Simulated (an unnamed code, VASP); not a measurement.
CsCl: VASP beside the unnamed code

```
Cs Cl
1.0
     4.12300    0.00000   -0.30923
     0.00000    4.12300    0.00000
    -0.30923    0.00000    4.12300
Cs Cl
1 1
Direct
  0.00000 0.00000 0.00000
  0.50000 0.50000 0.50000
```

Change from the starting cell: strain -0.1500 x Voigt [0, 0, 0, 0, 1, 0], atoms carried along.

Alike in both runs: task single point; functional PBE; k mesh 6 × 6 × 6; occupations gaussian, width 0.05 eV; no spin polarisation.

|  | VASP | unnamed code |
| --- | --- | --- |
| version | VASP 6.6.1 | unnamed code |
| potentials or method | VASP PAW PBE potentials, release 64 (Cs_sv, Cl), cutoff 500 eV | scalar-relativistic, plane waves, PAW |
| valence electrons in the cell | 16 | 16 |

VASP gave:

- gap on the k mesh at the Fermi level (eV): 5.17
- least direct gap on the mesh (eV): 5.17
- pressure (GPa): 1.7
- traceless stress, the component that is largest in VASP (GPa): 1.36

What did the unnamed code give for the same quantities?

gap on the k mesh at the Fermi level (eV): 5.18; least direct gap on the mesh (eV): 5.18; pressure (GPa): 1.7; traceless stress, the component that is largest in VASP (GPa): 1.31.

The functional is the same, so the differences come from potentials, cutoffs and numerics.

Neither program's run includes spin-orbit coupling.

Time and hardware:

|  | VASP | unnamed code |
| --- | --- | --- |
| wall time | not given | 2.8 s |
| run on | 1 core | 1 thread |
| processor | AMD EPYC 7R43 (Zen 3) | Arm Neoverse V1 |
| launch command | `mpirun -np 1 vasp_std > vasp.out` | `dft run input.yaml --threads 1 --pin off --max-ram 2560MiB --backend cpu --events-out ev --progress --plain --runs-dir out` |

Each run was timed once on a host shared with other jobs, which can slow it. A time includes anything else that the run computed. The unnamed code was a development build. These times show the scale of the cost.
